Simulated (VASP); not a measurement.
# PtS2 in VASP: further runs

PtS2 is run at these levels: PBE+D3(BJ); tasks: single point.

Everything below comes from runs of VASP 6.6.1. Logs are shortened: lines on timing, memory, paths and dates and some standing lists are left out, and cuts for length are marked.

## 1. The cell of the first run

The cell holds a slab with vacuum, 6 atoms: a = 3.542 Å, b = 3.542 Å, c = 22.467 Å, α = 90.00°, β = 90.00°, γ = 120.00°.

## 2. Single point, PBE+D3(BJ) (layers slid over each other)

The input, INCAR:

```
SYSTEM = PtS2
ALGO = Normal
DIPOL = 0.5 0.5 0.392
EDIFF = 1E-6
ENCUT = 520
GGA = PE
IDIPOL = 3
ISIF = 2
ISMEAR = 0
IVDW = 12
LASPH = .TRUE.
LCHARG = .FALSE.
LDIPOL = .TRUE.
LREAL = .FALSE.
LWAVE = .FALSE.
NBANDS = 31
NELM = 100
PREC = Accurate
SIGMA = 0.05
```

The input, KPOINTS:

```
k-points
0
G
  9 9 1
  0 0 0
```

The input, POSCAR:

```
PtS2
1.0
    3.5415277692      0.0000000000      0.0000000000
   -1.7707638846      3.0670530163      0.0000000000
    0.0000000000      0.0000000000     22.4670602589
S Pt
4 2
Direct
    0.6666666667      0.3333333333      0.2002932270
    0.3333333333      0.6666666667      0.3108341745
    0.3333333333      1.0000000000      0.4728491403
    0.0000000000      1.3333333333      0.5833900879
    0.0000000000      0.0000000000      0.2555637007
   -0.3333333333      0.6666666667      0.5281196141
```

Potentials or basis: VASP PAW PBE potentials, release 64 (S, Pt).

Command:

```
$ cat potpaw_PBE.64/S/POTCAR potpaw_PBE.64/Pt/POTCAR > POTCAR
$ mpirun -np 1 vasp_std > vasp.out
```

OUTCAR:

```text
SYSTEM = PtS2
   EDIFF = 1E-6
   ENCUT = 520
   GGA = PE
   ISIF = 2
   ISMEAR = 0
   IVDW = 12
   LASPH = .TRUE.
   LREAL = .FALSE.
   NELM = 100
   PREC = Accurate
 IVDW          = 12

 ion  position               nearest neighbor table
   1  0.667  0.333  0.200-   5 2.39   5 2.39   5 2.39
   2  0.333  0.667  0.311-   5 2.39   5 2.39   5 2.39
   3  0.333  0.000  0.473-   6 2.39   6 2.39   6 2.39
   4  0.000  0.333  0.583-   6 2.39   6 2.39   6 2.39
   5  0.000  0.000  0.256-   1 2.39   1 2.39   1 2.39   2 2.39   2 2.39   2 2.39
   6  0.667  0.667  0.528-   4 2.39   3 2.39   3 2.39   4 2.39   3 2.39   4 2.39

  LATTYP: Found a hexagonal cell.
 ALAT       =     3.5415277692
 C/A-ratio  =     6.3438893390

  Lattice vectors:

 A1 = (   3.5415277692,   0.0000000000,   0.0000000000)
 A2 = (  -1.7707638846,   3.0670530163,   0.0000000000)
 A3 = (   0.0000000000,   0.0000000000,  22.4670602589)

Analysis of symmetry for initial positions (statically):
=====================================================================
 Subroutine PRICEL returns:
 Original cell was already a primitive cell.

 Routine SETGRP: Setting up the symmetry group for a
 hexagonal supercell.

 Subroutine GETGRP returns: Found  2 space group operations
 (whereof  1 operations were pure point group operations)
 out of a pool of 24 trial point group operations.

The static configuration has the point symmetry C_1 .
 The point group associated with its full space group is S_2 .

Analysis of symmetry for dynamics (positions and initial velocities):
=====================================================================
 Subroutine PRICEL returns:
 Original cell was already a primitive cell.

 Routine SETGRP: Setting up the symmetry group for a
 hexagonal supercell.

 Subroutine GETGRP returns: Found  2 space group operations
 (whereof  1 operations were pure point group operations)
 out of a pool of 24 trial point group operations.

The dynamic configuration has the point symmetry C_1 .
 The point group associated with its full space group is S_2 .

 Subroutine INISYM returns: Found  2 space group operations
 (whereof  1 operations are pure point group operations),
 and found     1 'primitive' translations

----------------------------------------------------------------------------------------

                                     Primitive cell

  volume of cell :     244.0384

  direct lattice vectors                    reciprocal lattice vectors
     3.541527769  0.000000000  0.000000000     0.282364015  0.163022940  0.000000000
    -1.770763885  3.067053016  0.000000000     0.000000000  0.326045880  0.000000000
     0.000000000  0.000000000 22.467060259     0.000000000  0.000000000  0.044509606

  length of vectors
     3.541527769  3.541527769 22.467060259     0.326045880  0.326045880  0.044509606

  position of ions in fractional coordinates (direct lattice)
     0.666666667  0.333333333  0.200293227
     0.333333333  0.666666667  0.310834175
     0.333333333  0.000000000  0.472849140
     0.000000000  0.333333333  0.583390088
     0.000000000  0.000000000  0.255563701
     0.666666667  0.666666667  0.528119614

  ion indices of the primitive-cell ions
   primitive index   ion index
                 1           1
                 2           2
                 3           3
                 4           4
                 5           5
                 6           6

----------------------------------------------------------------------------------------

 KPOINTS: k-points

Automatic generation of k-mesh.
 Grid dimensions read from file:
 generate k-points for:    9    9    1

 Generating k-lattice:

  Cartesian coordinates                     Fractional coordinates (reciprocal lattice)
     0.031373779  0.018113660  0.000000000     0.111111111  0.000000000  0.000000000
     0.000000000  0.036227320  0.000000000     0.000000000  0.111111111  0.000000000
     0.000000000  0.000000000  0.044509606     0.000000000  0.000000000  1.000000000

  Length of vectors
     0.036227320  0.036227320  0.044509606

  Shift w.r.t. Gamma in fractional coordinates (k-lattice)
     0.000000000  0.000000000  0.000000000

 Subroutine IBZKPT returns following result:
 ===========================================

 Found     41 irreducible k-points:

 Following reciprocal coordinates:
            Coordinates               Weight
  0.000000  0.000000  0.000000      1.000000
  0.111111 -0.000000  0.000000      2.000000
  0.000000  0.111111  0.000000      2.000000
 -0.111111  0.111111  0.000000      2.000000
  0.222222 -0.000000  0.000000      2.000000
  0.000000  0.222222  0.000000      2.000000
[... 16 lines left out ...]
  0.333333  0.111111  0.000000      2.000000
 -0.111111  0.444444  0.000000      2.000000
 [... further k-points ...]
   k-points           NKPTS =     41   k-points in BZ     NKDIM =     41   number of bands    NBANDS=     31
   number of dos      NEDOS =    301   number of ions     NIONS =      6
   total plane-waves  NPLWV = 131712
   dimension x,y,z NGX =    28 NGY =   28 NGZ =  168
   dimension x,y,z NGXF=    56 NGYF=   56 NGZF=  336
   ions per type =               4   2
   NGX,Y,Z   is equivalent  to a cutoff of  13.14, 13.14, 12.43 a.u.
   NGXF,Y,Z  is equivalent  to a cutoff of  26.29, 26.29, 24.86 a.u.
 SYSTEM =  PtS2
   PREC   = accura    normal or accurate (medium, high low for compatibility)
   ISTART =      0    job   : 0-new  1-cont  2-samecut
   ICHARG =      2    charge: 1-file 2-atom 10-const
   ISPIN  =      1    spin polarized calculation?
   LNONCOLLINEAR =      F non collinear calculations
   LSORBIT =      F    spin-orbit coupling
   LASPH  =      T    aspherical Exc in radial PAW
   ENCUT  =  520.0 eV  38.22 Ry    6.18 a.u.   6.58  6.58 41.77*2*pi/ulx,y,z
   NELM   =    100;   NELMIN=  2; NELMDL= -5     # of ELM steps
   EDIFF  = 0.1E-05   stopping-criterion for ELM
   LREAL  =      F    real-space projection
   EDIFFG = 0.1E-04   stopping-criterion for IOM
   NSW    =      0    number of steps for IOM
   IBRION =     -1    ionic relax: 0-MD 1-quasi-New 2-CG
   NFREE  =      0    steps in history (QN), initial steepest desc. (CG)
   ISIF   =      2    stress and relaxation
   ISYM   =      2    0-nonsym 1-usesym 2-fastsym
   POTIM  = 0.5000    time-step for ionic-motion
   TEBEG  =    0.0;   TEEND  =   0.0 temperature during run
   PSTRESS=    0.0 pullay stress
   NELECT =      44.0000    total number of electrons
   NUPDOWN=      -1.0000    fix difference up-down
   EMIN   =  10.00;   EMAX   =-10.00  energy-range for DOS
   EFERMI =   0.00;   METHOD = LEGACY
   ISMEAR =     0;   SIGMA  =   0.05  broadening in eV -4-tet -1-fermi 0-gaus
   EFERMI_NEDOS =   21; number of points for ismear=-14 and -15
   IALGO  =     38    algorithm
   IMIX   =      4    mixing-type and parameters
     AMIX     =   0.40;   BMIX     =  1.00
     AMIX_MAG =   1.60;   BMIX_MAG =  1.00
  volume/ion in A,a.u.               =      40.67       274.48
  Fermi-wavevector in a.u.,A,eV,Ry     =   0.924854  1.747720 11.637800  0.855354
  Thomas-Fermi vector in A             =   2.050645
   LORBIT       =      0    0 simple, 1 ext, 2 COOP (PROOUT), +10 PAW based schemes
   GGA     = PE    functional components
   LHFCALC =     F    Hartree Fock is set to
   AEXX    =    0.0000 exact exchange contribution
   IVDW    =    12    specifies the selected vdW correction
   LEPSILON=     F    determine dielectric tensor
   LRPA    =     F    only Hartree local field effects (RPA)
 non-spin polarized calculation
 Gauss-broadening in eV      SIGMA  =   0.05
  energy-cutoff  :      520.00
  volume of cell :      244.04
 maximum number of plane-waves:      6671
   NGX = 13   NGY = 13   NGZ = 83

 dipolmoment           0.000000      0.000000      0.000040 electrons x Angstroem

 number of electron      44.0000000 magnetization

 dipolmoment           0.000000      0.000000     -0.000009 electrons x Angstroem

 Free energy of the ion-electron system (eV)
  ---------------------------------------------------
  ext. energy  EPLUGINS =         0.00000000
  ---------------------------------------------------
  free energy    TOTEN  =       -30.90177306 eV

  energy without entropy =      -30.90177306  energy(sigma->0) =      -30.90177306

 E-fermi :  -0.3831     XC(G=0):  -5.4838

 val. band max:       -0.6580244235   @ k =  -0.2222   0.1111   0.0000
 cond. band min:       0.8574457282   @ k =   0.2222  -0.0000   0.0000
 fundamental gap:      1.5154701517
 Fermi energy:        -0.3831473731

 k-point     1 :       0.0000    0.0000    0.0000
  band No.  band energies     occupation
      1     -14.9005      2.00000
      2     -14.8728      2.00000
      3     -12.7209      2.00000
      4     -12.6528      2.00000
      5      -6.3885      2.00000
      6      -6.3881      2.00000
[... 23 lines left out ...]
     30       5.3613      0.00000
     31       5.5270      0.00000

 k-point     2 :       0.1111   -0.0000    0.0000
  band No.  band energies     occupation
      1     -14.7464      2.00000
      2     -14.7183      2.00000
      3     -12.7502      2.00000
      4     -12.6874      2.00000
      5      -6.3924      2.00000
      6      -6.3675      2.00000
[... 23 lines left out ...]
     30       5.9672      0.00000
     31       5.9879      0.00000

 k-point     3 :       0.0000    0.1111    0.0000
  band No.  band energies     occupation
      1     -14.7462      2.00000
      2     -14.7184      2.00000
      3     -12.7498      2.00000
      4     -12.6878      2.00000
      5      -6.3917      2.00000
      6      -6.3678      2.00000
[... 703 lines left out ...]
     30       6.8542      0.00000
     31       7.3674      0.00000

 k-point    24 :      -0.1111    0.4444    0.0000
  band No.  band energies     occupation
      1     -13.4210      2.00000
      2     -13.3986      2.00000
      3     -12.9302      2.00000
      4     -12.9075      2.00000
      5      -6.7326      2.00000
      6      -6.7005      2.00000
[... 23 lines left out ...]
     30       6.9612      0.00000
     31       7.3564      0.00000

 [... further k-points ...]

------------------------ aborting loop because EDIFF is reached ----------------------------------------

 vacuum level on the upper side and lower side of the slab       (xc-potential included)        -0.226        -0.226

 Edisp (eV)   -1.85975

 E8    (eV) :    -0.7713

  FORCE on cell =-STRESS in cart. coord.  units (eV):
  Direction    XX          YY          ZZ          XY          YZ          ZX
  --------------------------------------------------------------------------------------
  -------------------------------------------------------------------------------------
  Total      -0.50068    -0.45963    -0.78172    -0.01225     0.06962    -0.04377
  in kB      -3.28711    -3.01756    -5.13223    -0.08042     0.45705    -0.28736
  external pressure =       -3.81 kB  Pullay stress =        0.00 kB

 VOLUME and BASIS-vectors are now :
 -----------------------------------------------------------------------------
  energy-cutoff  :      520.00
  volume of cell :      244.04
      direct lattice vectors                 reciprocal lattice vectors
     3.541527769  0.000000000  0.000000000     0.282364015  0.163022940  0.000000000
    -1.770763885  3.067053016  0.000000000     0.000000000  0.326045880  0.000000000
     0.000000000  0.000000000 22.467060259     0.000000000  0.000000000  0.044509606

 POSITION                                       TOTAL-FORCE (eV/Angst)
 -----------------------------------------------------------------------------------
      1.77076      1.02235      4.50000         0.002642     -0.008311      0.041954
     -0.00000      2.04470      6.98353         0.005544     -0.018668      0.006566
      1.18051      0.00000     10.62353        -0.005544      0.018668     -0.006566
     -0.59025      1.02235     13.10706        -0.002642      0.008311     -0.041954
      0.00000      0.00000      5.74177         0.000078      0.011372      0.056372
      1.18051      2.04470     11.86530        -0.000078     -0.011372     -0.056372
 -----------------------------------------------------------------------------------
    total drift:                                0.000003      0.000003     -0.000296

  FREE ENERGIE OF THE ION-ELECTRON SYSTEM (eV)
  ---------------------------------------------------
  free  energy   TOTEN  =       -32.7615238898 eV

  energy  without entropy=      -32.7615238898  energy(sigma->0) =      -32.76152389

 vacuum level on the upper side and lower side of the slab         5.278         5.279
```

It took 2.9 min on 1 thread of Intel Xeon 6975P-C (Granite Rapids), shared host; peak memory 0.51 GiB.

Results:

- Free energy: -32.7615 eV
- Largest force: 0.058 eV/Å
- Band gap on the k mesh: 1.52 eV (least direct gap 1.61 eV)
- Dispersion energy per atom: -0.310 eV

Forces in eV/Å, atoms in the order of the input:
```
S    0.003 -0.008  0.042
S    0.006 -0.019  0.007
S   -0.006  0.019 -0.007
S   -0.003  0.008 -0.042
Pt   0.000  0.011  0.056
Pt   0.000 -0.011 -0.056
```

Caveat: the cell differs from its parent crystal (layers slid over each other); spin-orbit coupling is left out, which moves the levels of the heavy elements.

## 3. Single point, PBE+D3(BJ) (layers slid over each other)

The input, INCAR:

```
ALGO     = Normal         # electronic algorithm
DIPOL    = 0.5 0.5 0.392
EDIFF    = 1E-6           # SCF threshold, eV
ENCUT    = 520            # plane-wave cutoff, eV
GGA      = PE             # functional
IDIPOL   = 3            
ISIF     = 2              # what is computed and relaxed
ISMEAR   = 0              # smearing method
IVDW     = 12             # dispersion correction
LASPH    = T              # aspherical terms in the spheres
LCHARG   = F              # write CHGCAR
LDIPOL   = T            
LREAL    = F              # projectors in reciprocal space
LWAVE    = F              # write WAVECAR
NBANDS   = 31             # bands
NELM     = 100            # most SCF steps
PREC     = Accurate       # precision mode
SIGMA    = 0.05           # smearing width, eV
```

The input, KPOINTS:

```
k-points
0
Gamma
  9 9 1
```

The input, POSCAR:

```
PtS2
1.0
    3.5415277692      0.0000000000      0.0000000000
   -1.7707638846      3.0670530163      0.0000000000
    0.0000000000      0.0000000000     22.4670602589
S Pt
4 2
Direct
    0.6666666667      0.3333333333      0.2002932270
    0.3333333333      0.6666666667      0.3108341745
    0.3333333333      0.8333333333      0.4728491403
    0.0000000000      1.1666666667      0.5833900879
    0.0000000000      0.0000000000      0.2555637007
   -0.3333333333      0.5000000000      0.5281196141
```

Potentials or basis: VASP PAW PBE potentials, release 64 (S, Pt).

Command:

```
$ cat potpaw_PBE.64/S/POTCAR potpaw_PBE.64/Pt/POTCAR > POTCAR
$ mpirun -np 1 vasp_std > vasp.out
```

Wall time 2.9 min (1 thread of Intel Xeon 6975P-C (Granite Rapids), shared host); peak memory 0.51 GiB.

Results (log left out):

```yaml
Free_energy: -32.7495 eV
Largest_force: 0.044 eV/Å
Band_gap_on_the_k_mesh: 1.48 eV (least direct gap 1.58 eV)
Dispersion_energy_per_atom: -0.310 eV
```

Forces in eV/Å, atoms in the order of the input:
```
S    0.004 -0.008  0.043
S    0.009 -0.019 -0.021
S   -0.009  0.019  0.021
S   -0.004  0.008 -0.043
Pt  -0.003  0.010  0.043
Pt   0.003 -0.010 -0.043
```

Levels at points of the mesh, in eV from the valence-band top:
```csv
k point,band 19,band 20,band 21,band 22,band 23,band 24,band 25,band 26
"(0.00, 0.00, 0.00)",-0.48,-0.46,-0.45,-0.45,2.99,3.00,3.03,3.04
```

Caveat: the cell differs from its parent crystal (layers slid over each other); spin-orbit coupling is left out, which moves the levels of the heavy elements.

(Part 1 of 2 ends here.)
